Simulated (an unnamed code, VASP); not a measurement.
**CrCuO2 in VASP and in the unnamed code**

Contents of INCAR:

```
PREC = Accurate
ENCUT = 600
EDIFF = 1E-6
ISMEAR = -1
SIGMA = 0.05
LREAL = False
LASPH = True
NELM = 200
ALGO = Normal
ISIF = 2
LWAVE = False
LCHARG = False
ISPIN = 2
MAGMOM = 0.6 3 0 0
LORBIT = 11
LMAXMIX = 4
GGA = PE
NBANDS = 30
GGA_COMPAT = False
```

The input KPOINTS:

```
Automatic mesh
0
Gamma
  10 10 10
```

POSCAR

```
CrCuO2
1.0
    1.4965459823      0.8640312257      5.7377494445
   -1.4965459823      0.8640312257      5.7377494445
    0.0000000000     -1.7280624515      5.7377494445
Cu Cr O
1 1 2
Direct
    0.0000000000      0.0000000000      0.0000000000
    0.5000000000      0.5000000000      0.5000000000
    0.8920800000      0.8920800000      0.8920800000
    0.1079200000      0.1079200000      0.1079200000
```

File input.yaml:

```yaml
crystal:
  lattice:
    - [1.4965459823, 0.8640312257, 5.7377494445]
    - [-1.4965459823, 0.8640312257, 5.7377494445]
    - [0.0, -1.7280624515, 5.7377494445]
  atoms:
    - { symbol: Cu, position: [0.0, 0.0, 0.0], spin: 0.6 }
    - { symbol: Cr, position: [0.5, 0.5, 0.5], spin: 3.0 }
    - { symbol: O, position: [0.89208, 0.89208, 0.89208] }
    - { symbol: O, position: [0.10792, 0.10792, 0.10792] }
kpoints:
  mp_grid: { grid: [10, 10, 10] }
scf:
  occupations: { method: fermi_dirac, width: 0.05 }
hamiltonian:
  xc: pbe
  pseudopotentials: { kind: all_electron, lapw: { basis_error: 0.001 } }
magnetization:
  spin_polarized: true
output:
  forces: true
  stress: true
  eigenvalues: true
```

Change from the starting cell: volume scaled by 1.02.

Alike in both runs: task single point; functional PBE; k mesh 10 × 10 × 10; occupations fermi-dirac, width 0.05 eV; collinear spin.

|  | VASP | unnamed code |
| --- | --- | --- |
| version | VASP 6.6.1 | unnamed code |
| potentials or method | VASP PAW PBE potentials, release 64 (Cu, Cr_pv, O), cutoff 600 eV | all-electron LAPW, scalar-relativistic |

VASP gave:

* gap on the k mesh at the Fermi level (eV): 1.08
* least direct gap on the mesh (eV): 1.25
* pressure (GPa): 1.1
* traceless stress, the component that is largest in VASP (GPa): -0.78
* rms of the force components (eV/Å): 0.042
* net moment per atom (μB): 0.75
* size of the moment on the site where the two differ most (μB): 2.84

**Question.** Which values does the unnamed code return?

**Answer.** gap on the k mesh at the Fermi level (eV): 1.11; least direct gap on the mesh (eV): 1.28; pressure (GPa): 0.5; traceless stress, the component that is largest in VASP (GPa): -1.31; rms of the force components (eV/Å): 0.035; net moment per atom (μB): 0.75; size of the moment on the site where the two differ most (μB): 2.60.

Site moments also hang on the region over which each program counts them. Atom by atom the forces differ by 0.007 eV/Å (rms over components). The unnamed code ran all-electron here, and VASP with PAW potentials.

Time and hardware:

- unnamed code: 93 s of wall time on 4 threads of an Intel Xeon at 2.5 GHz (Skylake/Cascade Lake), started by `dft run input.yaml --threads 4 --pin off --max-ram 12288MiB --backend cpu --events-out ev --progress --plain --runs-dir out`.

Each run was timed once on a shared host, so it is rough. A time includes anything else that the run computed. The unnamed code was a development build. These times show the scale of the cost.
